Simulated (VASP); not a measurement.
**CoNiO2: single point with PBEsol**

The system is CoNiO2.

```
Ni Co O
1.0
     3.01433    0.00000    0.00000
     0.00000    3.01433    0.00000
     0.00000    0.00000    4.22229
Ni Co O
1 1 2
Direct
  0.00000 0.00000 0.00000
  0.50000 0.50000 0.50000
  0.00000 0.00000 0.50000
  0.50000 0.50000 0.00000
```

- Program: VASP 6.6.1
- Task: single point
- Functional: PBEsol
- Potentials or basis: VASP PAW PBE potentials, release 64 (Ni, Co, O)
- Cutoff: 520 eV
- k mesh: 9 × 9 × 6
- Occupations: fermi-dirac, width 0.05 eV
- Spin: collinear spin, ferromagnetic start
- Starting moments: [1.0, 2.0, 0.0, 0.0] μB
- Dipole correction: no
- Further INCAR settings: ALGO = Normal; EDIFF = 1e-07; NBANDS = 28

- Pressure: -12.4 GPa
- Net moment: 4.47 μB per cell
- Site moments: Ni +1.32; Co +2.50; O +0.29, +0.27 μB
- Valence electrons inside the program's atomic spheres: Ni 8.95; Co 7.80; O 4.94, 4.92

Stress tensor (GPa, compression positive):
```
-12.88   0.00   0.00
  0.00 -12.88   0.00
  0.00   0.00 -11.35
```

Levels at points of the mesh, in eV from the Fermi level:
Spin up:
```tsv
k point	band 16	band 17	band 18	band 19	band 20	band 21
(0.00, 0.00, 0.00)	-2.05	-1.61	-1.61	1.07	5.79	10.00
(0.00, 0.00, 0.50)	-1.46	-1.40	-1.40	4.88	4.99	12.66
```
Spin down:
```
           k point  band 9  band 10  band 11  band 12  band 13  band 14  band 15  band 16  band 17  band 18
(0.00, 0.00, 0.00)   -2.34    -1.36    -1.36    -1.22    -0.53    -0.45    -0.06    -0.06     0.16     0.70
(0.00, 0.00, 0.50)   -1.98    -1.61    -0.50    -0.50    -0.45     0.08     0.11     0.11     0.32     0.98
```

It took 5.6 min on 1 thread of Intel(R) Xeon(R) Platinum 8488C (Sapphire Rapids) (shared host), peak memory 0.23 GiB.

Caveat: the cell stands under tension; the PAW data sets were made with another functional, which shifts forces and pressure a little; semilocal functionals often make such compounds metallic where correlation or magnetic order opens a gap, which also shifts bond lengths. With open d or f shells a metallic result of PBEsol can be an artefact of self-interaction; +U or a hybrid may open a gap.
